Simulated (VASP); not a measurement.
# InP (F-43m) in VASP: single point with PBE

Aim: the single point of InP with PBE.

Program: VASP 6.6.1. These are calculated values, not measurements. Logs are shortened: lines on timing, memory, paths and dates and some standing lists are left out, and cuts for length are marked.

### 1 The cell of the first run

The structure is cubic, space group F-43m (No. 216). Conventional cell: a = 5.960 Å, b = 5.960 Å, c = 5.960 Å, α = 90.00°, β = 90.00°, γ = 90.00°. In (site symmetry -43m) has 4 P at 2.58 Å within 3.4 Å. Within 3.4 Å of P (site symmetry -43m) lie 4 In at 2.58 Å.

### 2 Single point, PBE

File INCAR:

```
ALGO     = Normal         # electronic algorithm
EDIFF    = 1E-6           # SCF threshold, eV
ENCUT    = 500            # plane-wave cutoff, eV
GGA      = PE             # functional
GGA_COMPAT= False        
ISIF     = 2              # what is computed and relaxed
ISMEAR   = 0              # smearing method
LASPH    = True           # aspherical terms in the spheres
LCHARG   = False          # write CHGCAR
LREAL    = False          # projectors in reciprocal space
LWAVE    = False          # write WAVECAR
NBANDS   = 16             # bands
NELM     = 120            # most SCF steps
PREC     = Accurate       # precision mode
SIGMA    = 0.02           # smearing width, eV
```

File KPOINTS:

```
k-points
0
Gamma
  8 8 8
```

File POSCAR:

```
InP
1.0
    0.0000000000      2.9799785083      2.9799785083
    2.9799785083      0.0000000000      2.9799785083
    2.9799785083      2.9799785083      0.0000000000
In P
1 1
Direct
    0.0000000000      0.0000000000      0.0000000000
    0.2500000000      0.2500000000      0.2500000000
```

Potentials or basis: VASP PAW PBE potentials, release 64 (In_d, P).

The run is started by

```bash
cat potpaw_PBE.64/In_d/POTCAR potpaw_PBE.64/P/POTCAR > POTCAR
mpirun -np 1 vasp_std > vasp.out
```

OUTCAR:

```text
EDIFF = 1E-6
   ENCUT = 500
   GGA = PE
   ISIF = 2
   ISMEAR = 0
   LASPH = True
   LREAL = False
   NELM = 120
   PREC = Accurate

 ion  position               nearest neighbor table
   1  0.000  0.000  0.000-   2 2.58   2 2.58   2 2.58   2 2.58
   2  0.250  0.250  0.250-   1 2.58   1 2.58   1 2.58   1 2.58

  LATTYP: Found a face centered cubic cell.
 ALAT       =     5.9599570166

  Lattice vectors:

 A1 = (   0.0000000000,   2.9799785083,   2.9799785083)
 A2 = (   2.9799785083,   0.0000000000,   2.9799785083)
 A3 = (   2.9799785083,   2.9799785083,   0.0000000000)

Analysis of symmetry for initial positions (statically):
=====================================================================
 Subroutine PRICEL returns:
 Original cell was already a primitive cell.

 Routine SETGRP: Setting up the symmetry group for a
 face centered cubic supercell.

 Subroutine GETGRP returns: Found 24 space group operations
 (whereof 24 operations were pure point group operations)
 out of a pool of 48 trial point group operations.

The static configuration has the point symmetry T_d .

Analysis of symmetry for dynamics (positions and initial velocities):
=====================================================================
 Subroutine PRICEL returns:
 Original cell was already a primitive cell.

 Routine SETGRP: Setting up the symmetry group for a
 face centered cubic supercell.

 Subroutine GETGRP returns: Found 24 space group operations
 (whereof 24 operations were pure point group operations)
 out of a pool of 48 trial point group operations.

The dynamic configuration has the point symmetry T_d .

 Subroutine INISYM returns: Found 24 space group operations
 (whereof 24 operations are pure point group operations),
 and found     1 'primitive' translations

----------------------------------------------------------------------------------------

                                     Primitive cell

  volume of cell :      52.9260

  direct lattice vectors                    reciprocal lattice vectors
     0.000000000  2.979978508  2.979978508    -0.167786445  0.167786445  0.167786445
     2.979978508  0.000000000  2.979978508     0.167786445 -0.167786445  0.167786445
     2.979978508  2.979978508  0.000000000     0.167786445  0.167786445 -0.167786445

  length of vectors
     4.214326022  4.214326022  4.214326022     0.290614648  0.290614648  0.290614648

[... 79 lines left out ...]
   NELM   =    120;   NELMIN=  2; NELMDL= -5     # of ELM steps
   EDIFF  = 0.1E-05   stopping-criterion for ELM
   LREAL  =      F    real-space projection
   EDIFFG = 0.1E-04   stopping-criterion for IOM
   NSW    =      0    number of steps for IOM
   IBRION =     -1    ionic relax: 0-MD 1-quasi-New 2-CG
   NFREE  =      0    steps in history (QN), initial steepest desc. (CG)
   ISIF   =      2    stress and relaxation
   ISYM   =      2    0-nonsym 1-usesym 2-fastsym
   POTIM  = 0.5000    time-step for ionic-motion
   TEBEG  =    0.0;   TEEND  =   0.0 temperature during run
   PSTRESS=    0.0 pullay stress
   NELECT =      18.0000    total number of electrons
   NUPDOWN=      -1.0000    fix difference up-down
   EMIN   =  10.00;   EMAX   =-10.00  energy-range for DOS
   EFERMI =   0.00;   METHOD = LEGACY
   ISMEAR =     0;   SIGMA  =   0.02  broadening in eV -4-tet -1-fermi 0-gaus
   EFERMI_NEDOS =   21; number of points for ismear=-14 and -15
   IALGO  =     38    algorithm
   IMIX   =      4    mixing-type and parameters
     AMIX     =   0.40;   BMIX     =  1.00
     AMIX_MAG =   1.60;   BMIX_MAG =  1.00
  volume/ion in A,a.u.               =      26.46       178.58
  Fermi-wavevector in a.u.,A,eV,Ry     =   1.142727  2.159441 17.766832  1.305825
  Thomas-Fermi vector in A             =   2.279424
   LORBIT       =      0    0 simple, 1 ext, 2 COOP (PROOUT), +10 PAW based schemes
   GGA     = PE    functional components
   LHFCALC =     F    Hartree Fock is set to
   AEXX    =    0.0000 exact exchange contribution
   IVDW    =     0    specifies the selected vdW correction
   LEPSILON=     F    determine dielectric tensor
   LRPA    =     F    only Hartree local field effects (RPA)
 non-spin polarized calculation
 Gauss-broadening in eV      SIGMA  =   0.02
  energy-cutoff  :      500.00
  volume of cell :       52.93
 maximum number of plane-waves:      1363
   NGX = 15   NGY = 15   NGZ = 15

 number of electron      18.0000005 magnetization

 Free energy of the ion-electron system (eV)
  ---------------------------------------------------
  ext. energy  EPLUGINS =         0.00000000
  ---------------------------------------------------
  free energy    TOTEN  =        -8.40624877 eV

  energy without entropy =       -8.40624877  energy(sigma->0) =       -8.40624877

 E-fermi :   4.7563     XC(G=0):  -9.0621

 val. band max:        4.6548725387   @ k =   0.0000   0.0000   0.0000
 cond. band min:       5.0923987345   @ k =   0.0000   0.0000   0.0000
 fundamental gap:      0.4375261958
 Fermi energy:         4.7562701422

 k-point     1 :       0.0000    0.0000    0.0000
  band No.  band energies     occupation
      1      -9.4409      2.00000
      2      -9.4409      2.00000
      3      -9.4409      2.00000
      4      -9.3125      2.00000
      5      -9.3125      2.00000
      6      -6.5304      2.00000
[... 433 lines left out ...]
      3      -9.3832      2.00000
      4      -9.3165      2.00000
      5      -9.3014      2.00000
      6      -4.6768      2.00000
[... 8 lines left out ...]
     15      15.2229      0.00000
     16      15.7942      0.00000

 [... further k-points ...]

------------------------ aborting loop because EDIFF is reached ----------------------------------------

  FORCE on cell =-STRESS in cart. coord.  units (eV):
  Direction    XX          YY          ZZ          XY          YZ          ZX
  --------------------------------------------------------------------------------------
  -------------------------------------------------------------------------------------
  Total       -0.0235260     -0.0235260     -0.0235260      0.0000000      0.0000000      0.0000000
  in kB       -0.7121788     -0.7121788     -0.7121788      0.0000000      0.0000000      0.0000000
  external PRESSURE =      -0.7121788 kB  Pullay stress =       0.0000000 kB

 VOLUME and BASIS-vectors are now :
 -----------------------------------------------------------------------------
  energy-cutoff  :      500.00
  volume of cell :       52.93
      direct lattice vectors                 reciprocal lattice vectors
     0.000000000  2.979978508  2.979978508    -0.167786445  0.167786445  0.167786445
     2.979978508  0.000000000  2.979978508     0.167786445 -0.167786445  0.167786445
     2.979978508  2.979978508  0.000000000     0.167786445  0.167786445 -0.167786445

 POSITION                                       TOTAL-FORCE (eV/Angst)
 -----------------------------------------------------------------------------------
      0.00000      0.00000      0.00000        -0.000000     -0.000000     -0.000000
      1.48999      1.48999      1.48999         0.000000      0.000000      0.000000
 -----------------------------------------------------------------------------------
    total drift:                               -0.000000     -0.000000     -0.000000

  FREE ENERGIE OF THE ION-ELECTRON SYSTEM (eV)
  ---------------------------------------------------
  free  energy   TOTEN  =        -8.4062487699 eV

  energy  without entropy=       -8.4062487699  energy(sigma->0) =       -8.40624877
```

OSZICAR:

```text
N       E                     dE             d eps       ncg     rms          rms(c)
DAV:   1     0.109248645355E+03    0.10925E+03   -0.83414E+03   952   0.121E+03
DAV:   2    -0.939900618197E+00   -0.11019E+03   -0.10516E+03  1032   0.294E+02
DAV:   3    -0.859441964259E+01   -0.76545E+01   -0.76131E+01  1248   0.753E+01
DAV:   4    -0.879675456143E+01   -0.20233E+00   -0.20227E+00  1104   0.134E+01
DAV:   5    -0.880783990577E+01   -0.11085E-01   -0.11085E-01  1432   0.272E+00    0.526E+00
DAV:   6    -0.842891963248E+01    0.37892E+00   -0.62114E-01  1496   0.122E+01    0.316E+00
DAV:   7    -0.840471794785E+01    0.24202E-01   -0.14577E-01  1312   0.287E+00    0.121E+00
DAV:   8    -0.840536520967E+01   -0.64726E-03   -0.13860E-02  1152   0.135E+00    0.273E-01
DAV:   9    -0.840602584738E+01   -0.66064E-03   -0.12821E-03  1176   0.388E-01    0.145E-01
DAV:  10    -0.840617132182E+01   -0.14547E-03   -0.21226E-04  1352   0.168E-01    0.927E-02
DAV:  11    -0.840624916171E+01   -0.77840E-04   -0.11543E-04  1088   0.867E-02    0.386E-02
DAV:  12    -0.840624876992E+01    0.39179E-06   -0.69771E-06  1144   0.270E-02
   1 F= -.84062488E+01 E0= -.84062488E+01  d E =-.454255E-15
```

stdout:

```text
POSCAR found type information on POSCAR InP
 POSCAR found :  2 types and       2 ions
 scaLAPACK will be used
 LDA part: xc-table for (Slater+PW92), standard interpolation
 POSCAR, INCAR and KPOINTS ok, starting setup
 FFT: planning ... GRIDC
 FFT: planning ... GRID_SOFT
 FFT: planning ... GRID
 WAVECAR not read
 entering main loop
```

It took 34 s on 1 thread of Intel Xeon 8481C, shared host; peak memory 0.18 GiB.

Results:

```
Free energy            : -8.4062 eV
Pressure               : -0.1 GPa
Band gap on the k mesh : 0.44 eV
```

Levels at points of the mesh, in eV from the valence-band top:
```csv
k point,band 5,band 6,band 7,band 8,band 9,band 10,band 11,band 12,band 13,band 14
"(0.00, 0.00, 0.00)",-13.97,-11.19,0.00,0.00,0.00,0.44,4.09,4.09,4.09,8.35
"(0.50, 0.00, 0.00)",-13.96,-9.62,-5.47,-0.90,-0.90,1.38,4.80,4.80,6.99,9.26
"(0.50, 0.50, 0.00)",-13.94,-9.02,-5.54,-2.16,-2.16,1.85,2.26,8.91,9.26,9.26
```

Caveat: semilocal functionals underestimate gaps, and a narrow one can read as zero; spin-orbit coupling is left out, which moves the levels of the heavy elements.
